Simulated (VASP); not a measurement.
Wanted: the native input for a VASP 6.6.1 run.

```yaml
Task: single point
Functional: revPBE
Dispersion: D4
Potentials_or_basis: VASP PAW PBE potentials, release 64 (Co, O)
Cutoff: 600 eV
k_mesh: 10 × 10 × 10
Occupations: gaussian, width 0.05 eV
Spin: collinear spin, ferromagnetic start
Starting_moments: "[2.88, 0.24] μB"
Hubbard_terms: Co d U = 3.3 eV
Dipole_correction: no
Further_INCAR_settings: ALGO = Normal; EDIFF = 1e-06; NBANDS = 18
```

The structure of CoO lies in POSCAR:

```
CoO
1.0
   -1.5319369453      1.5323792547      2.1653973750
    1.5018999602     -1.5323792547      2.1439273731
    1.5319369453      1.5323792547     -2.1653973750
Co O
1 1
Direct
    0.0000000000      0.0000000000      0.0000000000
    0.5000000000      0.5000000000      0.0000000000
```

One way to write it, as run:

INCAR

```
SYSTEM = CoO
PREC = Accurate
ENCUT = 600
EDIFF = 1E-6
ISMEAR = 0
SIGMA = 0.05
LREAL = .False.
LASPH = .True.
NELM = 200
ALGO = Normal
ISIF = 2
LWAVE = .False.
LCHARG = .True.
ISPIN = 2
MAGMOM = 2.88 0.24
LORBIT = 11
LMAXMIX = 4
LDAU = .True.
LDAUTYPE = 2
LDAUL = 2 -1
LDAUU = 3.3 0
LDAUJ = 0 0
LDAUPRINT = 1
GGA = RE
IVDW = 13
LELF = .True.
LVHAR = .True.
NBANDS = 18
GGA_COMPAT = .False.
```

KPOINTS

```
regular mesh
0
Gamma
  10 10 10
  0 0 0
```

Potentials or basis: VASP PAW PBE potentials, release 64 (Co, O).

Launch:

```sh
$ cat potpaw_PBE.64/Co/POTCAR potpaw_PBE.64/O/POTCAR > POTCAR
$ mpirun -np 1 vasp_std > vasp.out
```

It gave:

| Item | Value |
| --- | --- |
| Pressure | -7.8 GPa |
| Band gap on the k mesh | zero (filled and empty bands overlap) |
| Net moment | 3.00 μB per cell |
| Site moments | Co +2.73; O +0.25 μB |
| Valence electrons inside the program's atomic spheres | Co 7.74; O 4.99 |
| Dispersion energy per atom | -0.518 eV |

Caveat: the cell stands under tension; the PAW data sets were made with another functional, which shifts forces and pressure a little; a cell with one magnetic atom can't hold antiferromagnetic order, which such compounds often take.

Wall time 9.1 min on 1 thread of Oxide Virtual Turin-like Processor, on a shared host, peak memory 0.27 GiB.
